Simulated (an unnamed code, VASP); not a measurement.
# Two plane-wave programs on Sn4AsSe

```
Sn As Se
1.0
     4.14233    0.00000    0.00000
    -2.07117    3.58736    0.00000
     0.00000    0.00000   11.00438
Sn As Se
4 1 1
Direct
  0.00000 0.00000 0.01068
  0.66667 0.33333 0.30650
  0.33333 0.66667 0.63685
  0.66667 0.33333 0.81932
  0.33333 0.66667 0.15807
  0.00000 0.00000 0.47356
```

Alike in both runs: functional PBE; k mesh 5 × 5 × 2; occupations gaussian, width 0.2 eV; no spin polarisation.

The unnamed code relaxed the structure, and its values are those at the end. VASP's run is a single point on that final structure, the one shown.

```csv
,VASP,unnamed code
version,VASP 6.6.1,unnamed code
potentials or method,"VASP PAW PBE potentials, release 64 (Sn_d, As, Se)","scalar-relativistic, plane waves, PAW"
plane-wave cutoff (eV),520,420
valence electrons in the cell,67,87
```

|  | VASP | unnamed code | unnamed code less VASP |
| --- | --- | --- | --- |
| gap on the k mesh at the Fermi level (eV) | none | none | - |
| pressure (GPa) | -0.1 | -0.1 | 0.00 |
| rms of the force components (eV/Å) | 0.028 | 0.029 | +0.0018 |

A gap of «none» marks a metal or a gap that the smearing closes. VASP's potentials hold 67 valence electrons a cell and the unnamed code's 87, so a difference there can come from the potentials and not from the codes.

Time and hardware:

- unnamed code: 41 s of wall time on 1 thread of an Arm Neoverse V2, started by `dft run input.yaml --threads 1 --pin off --max-ram 2560MiB --backend cpu --events-out ev --progress --plain --runs-dir out`.

Each run was timed once on a host shared with other jobs, which can slow it. The unnamed code's time covers its whole relaxation, of 5 steps. The unnamed code was a development build.
